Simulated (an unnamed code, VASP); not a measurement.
# ZnS in VASP and in the unnamed code

```xyz
4
Lattice="3.9707 0.0000 0.0000 -1.9853 3.4387 0.0000 0.0000 0.0000 6.5887" Properties=species:S:1:pos:R:3 pbc="T T T"
Zn    0.0000    2.2925   -0.1585
Zn    1.9853    1.1462    3.1358
S     0.0000    2.2925    2.6952
S     1.9853    1.1462    5.9895
```

Alike in both runs: task single point; functional PBE; k mesh 9 × 9 × 6; occupations gaussian, width 0.02 eV; no spin polarisation.

```csv
,VASP,unnamed code
version,VASP 6.6.1,unnamed code
potentials or method,"VASP PAW PBE potentials, release 64 (Zn, S)","scalar-relativistic, plane waves, PAW"
plane-wave cutoff (eV),520,420
valence electrons in the cell,36,36
```

|  | VASP | unnamed code | unnamed code less VASP |
| --- | --- | --- | --- |
| gap on the k mesh at the Fermi level (eV) | 1.75 | 1.74 | -0.006 |
| least direct gap on the mesh (eV) | 1.75 | 1.74 | -0.006 |
| pressure (GPa) | -3.5 | -3.6 | -0.13 |
| traceless stress, the component that is largest in VASP (GPa) | -0.38 | -0.29 | +0.094 |
| rms of the force components (eV/Å) | 0.274 | 0.270 | -0.0038 |

Atom by atom the forces differ by 0.004 eV/Å (rms over components).

How long it took:

- unnamed code: 9.4 s of wall time on 1 thread (processor not recorded), started by `dft run input.yaml --threads 1 --pin off --max-ram 1331MiB --backend cpu --events-out ev --progress --plain --runs-dir out`.

Each run was timed once on a shared host, so it is rough. A time includes anything else that the run computed. The unnamed code was a development build. These times show the scale of the cost.
